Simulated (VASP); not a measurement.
The system is Mg3SiC (perovskite type).

```
Si C Mg
1.0
     4.03596    0.00000    0.00000
     0.00000    4.03596    0.00000
     0.00000    0.00000    4.03596
Si C Mg
1 1 3
Direct
  0.00000 0.00000 0.00000
  0.50000 0.50000 0.50000
  0.50000 0.50000 0.00000
  0.50000 0.00000 0.50000
  0.00000 0.50000 0.50000
```

- Program: VASP 6.6.1
- Task: relaxation of cell and atoms
- Functional: PBEsol
- Potentials or basis: VASP PAW PBE potentials, release 64 (Si, C, Mg)
- Cutoff: 600 eV
- k mesh: 8 × 8 × 8
- Occupations: fermi-dirac, width 0.05 eV
- Spin: no spin polarisation

At the start: pressure 24.1 GPa; volume 13.15 Å³/atom.

Question: Where does the relaxation end?

Answer: Over 5 steps the energy falls by 194.8 meV/atom and the volume is 16.23 Å³/atom (+23.4 %); space group Pm-3m (No. 221, to 0.1 Å) before and after.

Step by step:
```
step  energy change (eV)  largest force (eV/Å)  pressure (GPa)  volume (Å³)
   1              0.0000                0.0000           24.12        65.74
   2             -0.9011                0.0000           -4.20        86.43
   3             -0.9740                0.0000            0.19        80.95
   4             -0.9740                0.0000           -0.11        81.27
   5             -0.9741                0.0000            0.01        81.15
```

Final structure:
```yaml
crystal:
  lattice:
    - [4.32934, 0.00000, 0.00000]
    - [0.00000, 4.32934, 0.00000]
    - [0.00000, 0.00000, 4.32934]
  atoms:
    - { symbol: Si, position: [0.00000, 0.00000, 0.00000] }
    - { symbol: C, position: [0.50000, 0.50000, 0.50000] }
    - { symbol: Mg, position: [0.50000, 0.50000, 0.00000] }
    - { symbol: Mg, position: [0.50000, 0.00000, 0.50000] }
    - { symbol: Mg, position: [0.00000, 0.50000, 0.50000] }
```

Caveat: the volume moved by over 15 % at a fixed basis, so the end points are rough; the PAW data sets were made with another functional, which shifts forces and pressure a little.

The PBEsol cell relaxation behind this (5 atoms in its input) took 79 s of wall time on one MPI rank of Intel Xeon 8481C. Launch command: `mpirun -np 1 vasp_std > vasp.out`. The host was shared with other jobs.
